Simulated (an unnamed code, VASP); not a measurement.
**ZnS in VASP and in the unnamed code**

```
Zn S
1.0
     2.70465   -2.70465    0.00000
     2.70465    0.00000   -2.70465
     6.49116    4.32744    5.40930
Zn S
3 3
Cartesian
  4.2825 -1.1268 -1.1268
  4.2825 4.2825 4.2825
  4.2825 1.5779 1.5779
  8.3395 2.9302 2.9302
  8.3395 0.2256 0.2256
  2.9302 0.2256 0.2256
```

Alike in both runs: task single point; functional LDA; k mesh 8 × 8 × 3; occupations gaussian, width 0.05 eV; no spin polarisation.

```csv
,VASP,unnamed code
version,VASP 6.6.1,unnamed code
potentials or method,"VASP PAW LDA potentials, release 64 (Zn, S)","scalar-relativistic, plane waves, PAW"
plane-wave cutoff (eV),520,420
valence electrons in the cell,54,54
```

|  | VASP | unnamed code | unnamed code less VASP |
| --- | --- | --- | --- |
| gap on the k mesh at the Fermi level (eV) | 1.22 | 1.19 | -0.027 |
| least direct gap on the mesh (eV) | 1.22 | 1.19 | -0.027 |
| pressure (GPa) | -5.2 | -5.4 | -0.19 |
| traceless stress, the component that is largest in VASP (GPa) | -2.29 | -2.29 | -0.002 |
| rms of the force components (eV/Å) | 0.183 | 0.182 | -0.0006 |

LDA's correlation is that of Perdew and Zunger in VASP and of Perdew and Wang (1992) in the unnamed code. Atom by atom the forces differ by 0.004 eV/Å (rms over components).

How long it took:

- unnamed code: 6.1 s of wall time on 2 threads of an AMD EPYC 9R45 (Zen 5), started by `dft run input.yaml --threads 2 --pin off --max-ram 5120MiB --backend cpu --events-out ev --progress --plain --runs-dir out`.

Each run was timed once on a shared host, so it is rough. A run may also have computed things that aren't shown. The unnamed code was a development build. These times show the scale of the cost.
